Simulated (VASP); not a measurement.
# SnO in VASP: notebook

SnO is run at these levels: PBE+D3(BJ); tasks: single point.

Everything below comes from runs of VASP 6.6.1. Logs are shortened: lines on timing, memory, paths and dates and some standing lists are left out, and cuts for length are marked.

## Step 1: The cell of the first run

The cell holds a slab with vacuum, 8 atoms: a = 3.820 Å, b = 3.820 Å, c = 22.226 Å, α = 90.00°, β = 90.00°, γ = 90.00°.

## Step 2: Single point, PBE+D3(BJ) (layers slid over each other)

INCAR

```
ALGO     = Normal         # electronic algorithm
DIPOL    = 0.5 0.5 0.406
EDIFF    = 1E-6           # SCF threshold, eV
ENCUT    = 520            # plane-wave cutoff, eV
GGA      = PE             # functional
GGA_COMPAT= False        
IDIPOL   = 3            
ISIF     = 2              # what is computed and relaxed
ISMEAR   = 0              # smearing method
IVDW     = 12             # dispersion correction
LASPH    = True           # aspherical terms in the spheres
LCHARG   = False          # write CHGCAR
LDIPOL   = True         
LREAL    = False          # projectors in reciprocal space
LWAVE    = False          # write WAVECAR
NBANDS   = 50             # bands
NELM     = 120            # most SCF steps
NELMDL   = -8           
PREC     = Accurate       # precision mode
SIGMA    = 0.05           # smearing width, eV
```

KPOINTS

```
k-points
0
Gamma
  7 7 1
```

POSCAR

```
SnO
1.0
    3.8201526160      0.0002954389      0.0000000000
   -0.0003145156      3.8201526145      0.0000000000
    0.0000000000      0.0000000000     22.2260756252
Sn O
4 4
Direct
    0.9999453016      0.9999453016      0.2024648920
    0.4999453016      0.4999453016      0.3087831576
    0.8749453016      0.8749453016      0.5022496099
    0.3749453016      0.3749453016      0.6085678756
    0.9999461184      0.4999461184      0.2556240248
    0.4999461184      0.9999461184      0.2556240248
    0.8749461184      0.3749461184      0.5554087427
    0.3749461184      0.8749461184      0.5554087427
```

Potentials or basis: VASP PAW PBE potentials, release 64 (Sn_d, O).

Command:

```console
cat potpaw_PBE.64/Sn_d/POTCAR potpaw_PBE.64/O/POTCAR > POTCAR
mpirun -np 1 vasp_std > vasp.out
```

OUTCAR:

```text
EDIFF = 1E-6
   ENCUT = 520
   GGA = PE
   ISIF = 2
   ISMEAR = 0
   IVDW = 12
   LASPH = True
   LREAL = False
   NELM = 120
   NELMDL = -8
   PREC = Accurate
 IVDW          = 12

 ion  position               nearest neighbor table
   1  1.000  1.000  0.202-   6 2.25   5 2.25   6 2.25   5 2.25   2 3.59   2 3.59   2 3.59   2 3.59

   2  0.500  0.500  0.309-   5 2.25   6 2.25   5 2.25   6 2.25   1 3.59   1 3.59   1 3.59   1 3.59

   3  0.875  0.875  0.502-   8 2.25   7 2.25   8 2.25   7 2.25   4 3.59   4 3.59   4 3.59   4 3.59

   4  0.375  0.375  0.609-   7 2.25   8 2.25   7 2.25   8 2.25   3 3.59   3 3.59   3 3.59   3 3.59

   5  1.000  0.500  0.256-   2 2.25   1 2.25   2 2.25   1 2.25
   6  0.500  1.000  0.256-   1 2.25   2 2.25   1 2.25   2 2.25
   7  0.875  0.375  0.555-   3 2.25   4 2.25   3 2.25   4 2.25
   8  0.375  0.875  0.555-   3 2.25   4 2.25   3 2.25   4 2.25

  LATTYP: Found a simple tetragonal cell.
 ALAT       =     3.8201526274
 C/A-ratio  =     5.8181119429

  Lattice vectors:

 A1 = (   3.8201526160,   0.0002954389,   0.0000000000)
 A2 = (  -0.0003145156,   3.8201526145,   0.0000000000)
 A3 = (   0.0000000000,   0.0000000000,  22.2260756252)

Analysis of symmetry for initial positions (statically):
=====================================================================
 Subroutine PRICEL returns:
 Original cell was already a primitive cell.

 Routine SETGRP: Setting up the symmetry group for a
 simple tetragonal supercell.

 Subroutine GETGRP returns: Found  4 space group operations
 (whereof  2 operations were pure point group operations)
 out of a pool of 16 trial point group operations.

The static configuration has the point symmetry C_1h.
 The point group associated with its full space group is C_2h.

Analysis of symmetry for dynamics (positions and initial velocities):
=====================================================================
 Subroutine PRICEL returns:
 Original cell was already a primitive cell.

 Routine SETGRP: Setting up the symmetry group for a
 simple tetragonal supercell.

 Subroutine GETGRP returns: Found  4 space group operations
 (whereof  2 operations were pure point group operations)
 out of a pool of 16 trial point group operations.

The dynamic configuration has the point symmetry C_1h.
 The point group associated with its full space group is C_2h.

 Subroutine INISYM returns: Found  4 space group operations
 (whereof  2 operations are pure point group operations),
 and found     1 'primitive' translations

----------------------------------------------------------------------------------------

                                     Primitive cell

  volume of cell :     324.3577

  direct lattice vectors                    reciprocal lattice vectors
     3.820152616  0.000295439  0.000000000     0.261769645  0.000021552  0.000000000
    -0.000314516  3.820152614  0.000000000    -0.000020244  0.261769645  0.000000000
     0.000000000  0.000000000 22.226075625     0.000000000  0.000000000  0.044992198

  length of vectors
     3.820152627  3.820152627 22.226075625     0.261769646  0.261769646  0.044992198

  position of ions in fractional coordinates (direct lattice)
     0.999945302  0.999945302  0.202464892
     0.499945302  0.499945302  0.308783158
     0.874945302  0.874945302  0.502249610
     0.374945302  0.374945302  0.608567876
     0.999946118  0.499946118  0.255624025
     0.499946118  0.999946118  0.255624025
     0.874946118  0.374946118  0.555408743
     0.374946118  0.874946118  0.555408743

  ion indices of the primitive-cell ions
   primitive index   ion index
                 1           1
                 2           2
                 3           3
                 4           4
                 5           5
                 6           6
                 7           7
                 8           8

----------------------------------------------------------------------------------------

 KPOINTS: k-points

Automatic generation of k-mesh.
 Grid dimensions read from file:
 generate k-points for:    7    7    1

 Generating k-lattice:

  Cartesian coordinates                     Fractional coordinates (reciprocal lattice)
     0.037395664  0.000003079  0.000000000     0.142857143 -0.000000000  0.000000000
    -0.000002892  0.037395664  0.000000000     0.000000000  0.142857143  0.000000000
     0.000000000  0.000000000  0.044992198     0.000000000  0.000000000  1.000000000

  Length of vectors
     0.037395664  0.037395664  0.044992198

  Shift w.r.t. Gamma in fractional coordinates (k-lattice)
     0.000000000  0.000000000  0.000000000

 Subroutine IBZKPT returns following result:
 ===========================================

 Found     16 irreducible k-points:

 Following reciprocal coordinates:
            Coordinates               Weight
  0.000000  0.000000  0.000000      1.000000
  0.142857  0.000000  0.000000      4.000000
  0.285714  0.000000  0.000000      4.000000
  0.428571  0.000000  0.000000      4.000000
  0.142857  0.142857  0.000000      2.000000
 -0.142857  0.142857  0.000000      2.000000
[... 8 lines left out ...]
  0.428571  0.428571  0.000000      2.000000
 -0.428571  0.428571  0.000000      2.000000
   k-points           NKPTS =     16   k-points in BZ     NKDIM =     16   number of bands    NBANDS=     50
   number of dos      NEDOS =    301   number of ions     NIONS =      8
   total plane-waves  NPLWV = 131712
   dimension x,y,z NGX =    28 NGY =   28 NGZ =  168
   dimension x,y,z NGXF=    56 NGYF=   56 NGZF=  336
   ions per type =               4   4
   NGX,Y,Z   is equivalent  to a cutoff of  12.19, 12.19, 12.57 a.u.
   NGXF,Y,Z  is equivalent  to a cutoff of  24.37, 24.37, 25.13 a.u.
 SYSTEM =  unknown system
   PREC   = accura    normal or accurate (medium, high low for compatibility)
   ISTART =      0    job   : 0-new  1-cont  2-samecut
   ICHARG =      2    charge: 1-file 2-atom 10-const
   ISPIN  =      1    spin polarized calculation?
   LNONCOLLINEAR =      F non collinear calculations
   LSORBIT =      F    spin-orbit coupling
   LASPH  =      T    aspherical Exc in radial PAW
   ENCUT  =  520.0 eV  38.22 Ry    6.18 a.u.   7.10  7.10 41.33*2*pi/ulx,y,z
   NELM   =    120;   NELMIN=  2; NELMDL= -8     # of ELM steps
   EDIFF  = 0.1E-05   stopping-criterion for ELM
   LREAL  =      F    real-space projection
   EDIFFG = 0.1E-04   stopping-criterion for IOM
   NSW    =      0    number of steps for IOM
   IBRION =     -1    ionic relax: 0-MD 1-quasi-New 2-CG
   NFREE  =      0    steps in history (QN), initial steepest desc. (CG)
   ISIF   =      2    stress and relaxation
   ISYM   =      2    0-nonsym 1-usesym 2-fastsym
   POTIM  = 0.5000    time-step for ionic-motion
   TEBEG  =    0.0;   TEEND  =   0.0 temperature during run
   PSTRESS=    0.0 pullay stress
   NELECT =      80.0000    total number of electrons
   NUPDOWN=      -1.0000    fix difference up-down
   EMIN   =  10.00;   EMAX   =-10.00  energy-range for DOS
   EFERMI =   0.00;   METHOD = LEGACY
   ISMEAR =     0;   SIGMA  =   0.05  broadening in eV -4-tet -1-fermi 0-gaus
   EFERMI_NEDOS =   21; number of points for ismear=-14 and -15
   IALGO  =     38    algorithm
   IMIX   =      4    mixing-type and parameters
     AMIX     =   0.40;   BMIX     =  1.00
     AMIX_MAG =   1.60;   BMIX_MAG =  1.00
  volume/ion in A,a.u.               =      40.54       273.61
  Fermi-wavevector in a.u.,A,eV,Ry     =   1.026668  1.940121 14.341187  1.054047
  Thomas-Fermi vector in A             =   2.160573
   LORBIT       =      0    0 simple, 1 ext, 2 COOP (PROOUT), +10 PAW based schemes
   GGA     = PE    functional components
   LHFCALC =     F    Hartree Fock is set to
   AEXX    =    0.0000 exact exchange contribution
   IVDW    =    12    specifies the selected vdW correction
   LEPSILON=     F    determine dielectric tensor
   LRPA    =     F    only Hartree local field effects (RPA)
 non-spin polarized calculation
 Gauss-broadening in eV      SIGMA  =   0.05
  energy-cutoff  :      520.00
  volume of cell :      324.36
 maximum number of plane-waves:      8769
   NGX = 15   NGY = 15   NGZ = 83

 dipolmoment           0.000000      0.000000      0.000017 electrons x Angstroem

 number of electron      79.9999971 magnetization

 dipolmoment           0.000000      0.000000     -0.000003 electrons x Angstroem

 Free energy of the ion-electron system (eV)
  ---------------------------------------------------
  ext. energy  EPLUGINS =         0.00000000
  ---------------------------------------------------
  free energy    TOTEN  =       -45.18677097 eV

  energy without entropy =      -45.18677097  energy(sigma->0) =      -45.18677097

 E-fermi :   0.0279     XC(G=0):  -5.3403

 val. band max:       -0.2551302939   @ k =  -0.1429   0.1429   0.0000
 cond. band min:       2.3275149473   @ k =   0.0000   0.0000   0.0000
 fundamental gap:      2.5826452412
 Fermi energy:         0.0278548668

 k-point     1 :       0.0000    0.0000    0.0000
  band No.  band energies     occupation
      1     -21.0604      2.00000
      2     -21.0603      2.00000
      3     -20.6998      2.00000
      4     -20.6998      2.00000
      5     -20.6618      2.00000
      6     -20.6617      2.00000
[... 42 lines left out ...]
     49       5.1964      0.00000
     50       5.2077      0.00000

 k-point     2 :       0.1429    0.0000    0.0000
  band No.  band energies     occupation
      1     -21.0514      2.00000
      2     -21.0514      2.00000
      3     -20.7004      2.00000
      4     -20.7004      2.00000
      5     -20.6636      2.00000
      6     -20.6634      2.00000
[... 42 lines left out ...]
     49       5.3725      0.00000
     50       5.4683      0.00000

 k-point     3 :       0.2857    0.0000    0.0000
  band No.  band energies     occupation
      1     -21.0264      2.00000
      2     -21.0264      2.00000
      3     -20.7967      2.00000
      4     -20.7966      2.00000
      5     -20.6679      2.00000
      6     -20.6678      2.00000
[... 42 lines left out ...]
     49       5.5989      0.00000
     50       5.7653      0.00000

 k-point     4 :       0.4286    0.0000    0.0000
  band No.  band energies     occupation
      1     -20.9825      2.00000
      2     -20.9825      2.00000
      3     -20.9077      2.00000
      4     -20.9076      2.00000
      5     -20.6709      2.00000
      6     -20.6708      2.00000
[... 575 lines left out ...]
 k-point    15 :       0.4286    0.4286    0.0000
  band No.  band energies     occupation
      1     -21.0012      2.00000
      2     -21.0009      2.00000
      3     -20.9872      2.00000
      4     -20.9869      2.00000
      5     -20.6664      2.00000
      6     -20.6663      2.00000
[... 42 lines left out ...]
     49       5.9477      0.00000
     50       6.2341      0.00000

 k-point    16 :      -0.4286    0.4286    0.0000
  band No.  band energies     occupation
      1     -21.0011      2.00000
      2     -21.0009      2.00000
      3     -20.9872      2.00000
      4     -20.9869      2.00000
      5     -20.6664      2.00000
      6     -20.6663      2.00000
[... 42 lines left out ...]
     49       5.9463      0.00000
     50       6.2616      0.00000

------------------------ aborting loop because EDIFF is reached ----------------------------------------

 vacuum level on the upper side and lower side of the slab       (xc-potential included)        -0.198        -0.197

 Edisp (eV)   -1.23084

 E8    (eV) :    -0.5444

  FORCE on cell =-STRESS in cart. coord.  units (eV):
  Direction    XX          YY          ZZ          XY          YZ          ZX
  --------------------------------------------------------------------------------------
  -------------------------------------------------------------------------------------
  Total       0.13766     0.13766    -0.29231     0.00986     0.08035     0.08034
  in kB       0.67996     0.67997    -1.44388     0.04871     0.39691     0.39685
  external pressure =       -0.03 kB  Pullay stress =        0.00 kB

 VOLUME and BASIS-vectors are now :
 -----------------------------------------------------------------------------
  energy-cutoff  :      520.00
  volume of cell :      324.36
      direct lattice vectors                 reciprocal lattice vectors
     3.820152616  0.000295439  0.000000000     0.261769645  0.000021552  0.000000000
    -0.000314516  3.820152614  0.000000000    -0.000020244  0.261769645  0.000000000
     0.000000000  0.000000000 22.226075625     0.000000000  0.000000000  0.044992198

 POSITION                                       TOTAL-FORCE (eV/Angst)
 -----------------------------------------------------------------------------------
      3.81963      3.82024      4.50000        -0.001623     -0.001624     -0.081194
      1.90971      1.91002      6.86304        -0.006112     -0.006113      0.172151
      3.34215      3.34268     11.16304         0.006112      0.006113     -0.172151
      1.43223      1.43246     13.52608         0.001623      0.001624      0.081194
      3.81979      1.91017      5.68152        -0.009104      0.003201      0.009698
      1.90956      3.82009      5.68152         0.003203     -0.009103      0.009698
      3.34231      1.43261     12.34456        -0.003203      0.009103     -0.009698
      1.43208      3.34254     12.34456         0.009104     -0.003201     -0.009698
 -----------------------------------------------------------------------------------
    total drift:                               -0.013973     -0.013975     -0.000181

  FREE ENERGIE OF THE ION-ELECTRON SYSTEM (eV)
  ---------------------------------------------------
  free  energy   TOTEN  =       -46.4176062832 eV

  energy  without entropy=      -46.4176062832  energy(sigma->0) =      -46.41760628

 vacuum level on the upper side and lower side of the slab         4.768         4.770
```

Wall time 12 min (1 thread of Oxide Virtual Turin-like, shared host); peak memory 0.42 GiB.

What came out:

| Item | Value |
| --- | --- |
| Free energy | -46.4176 eV |
| Largest force | 0.172 eV/Å |
| Band gap on the k mesh | 2.58 eV (least direct gap 2.60 eV) |
| Dispersion energy per atom | -0.154 eV |

Forces in eV/Å, atoms in the order of the input:
```
Sn  -0.002 -0.002 -0.081
Sn  -0.006 -0.006  0.172
Sn   0.006  0.006 -0.172
Sn   0.002  0.002  0.081
O   -0.009  0.003  0.010
O    0.003 -0.009  0.010
O   -0.003  0.009 -0.010
O    0.009 -0.003 -0.010
```

Caveat: the cell differs from its parent crystal (layers slid over each other); spin-orbit coupling is left out, which moves the levels of the heavy elements.

## Step 3: Single point, PBE+D3(BJ)

INCAR

```
SYSTEM = SnO
  PREC = Accurate
  ENCUT = 520
  EDIFF = 1E-6
  ISMEAR = -5
  SIGMA = 0.05
  LREAL = .FALSE.
  LASPH = .TRUE.
  NELM = 120
  ALGO = Normal
  ISIF = 2
  LWAVE = .FALSE.
  LCHARG = .FALSE.
  LDIPOL = .TRUE.
  IDIPOL = 3
  DIPOL = 0.5 0.5 0.394
  GGA = PE
  IVDW = 12
  NBANDS = 50
  GGA_COMPAT = .FALSE.
  NELMDL = -8
```

KPOINTS

```
Automatic mesh
0
G
  7 7 1
  0 0 0
```

POSCAR

```
SnO
1.0
    3.8201526160      0.0002954389      0.0000000000
   -0.0003145156      3.8201526145      0.0000000000
    0.0000000000      0.0000000000     22.2260756252
Sn O
4 4
Direct
    0.9999453016      0.9999453016      0.2024648920
    0.4999453016      0.4999453016      0.3087831576
    0.6249453016      0.6249453016      0.4784037449
    0.1249453016      0.1249453016      0.5847220105
    0.9999461184      0.4999461184      0.2556240248
    0.4999461184      0.9999461184      0.2556240248
    0.6249461184      0.1249461184      0.5315628777
    0.1249461184      0.6249461184      0.5315628777
```

Potentials or basis: VASP PAW PBE potentials, release 64 (Sn_d, O).

Command:

```console
cat potpaw_PBE.64/Sn_d/POTCAR potpaw_PBE.64/O/POTCAR > POTCAR
mpirun -np 1 vasp_std > vasp.out
```

It took 13 min on 1 thread of Oxide Virtual Turin-like, shared host; peak memory 0.41 GiB.

Results (log left out):

```
Free energy                : -46.3159 eV
Largest force              : 0.180 eV/Å
Band gap on the k mesh     : 2.07 eV (least direct gap 2.33 eV)
Dispersion energy per atom : -0.159 eV
```

Forces in eV/Å, atoms in the order of the input:
```
Sn  -0.009 -0.009 -0.079
Sn  -0.063 -0.063 -0.156
Sn   0.063  0.063  0.156
Sn   0.009  0.009  0.079
O   -0.047  0.019 -0.008
O    0.019 -0.047 -0.008
O   -0.019  0.047  0.008
O    0.047 -0.019  0.008
```

Levels at points of the mesh, in eV from the valence-band top:
| k point | band 36 | band 37 | band 38 | band 39 | band 40 | band 41 | band 42 | band 43 | band 44 | band 45 |
| --- | --- | --- | --- | --- | --- | --- | --- | --- | --- | --- |
| (0.00, 0.00, 0.00) | -2.11 | -2.11 | -2.11 | -0.91 | -0.06 | 2.38 | 2.70 | 2.70 | 3.95 | 4.72 |

Caveat: spin-orbit coupling is left out, which moves the levels of the heavy elements.

[end of part 1 of 2]
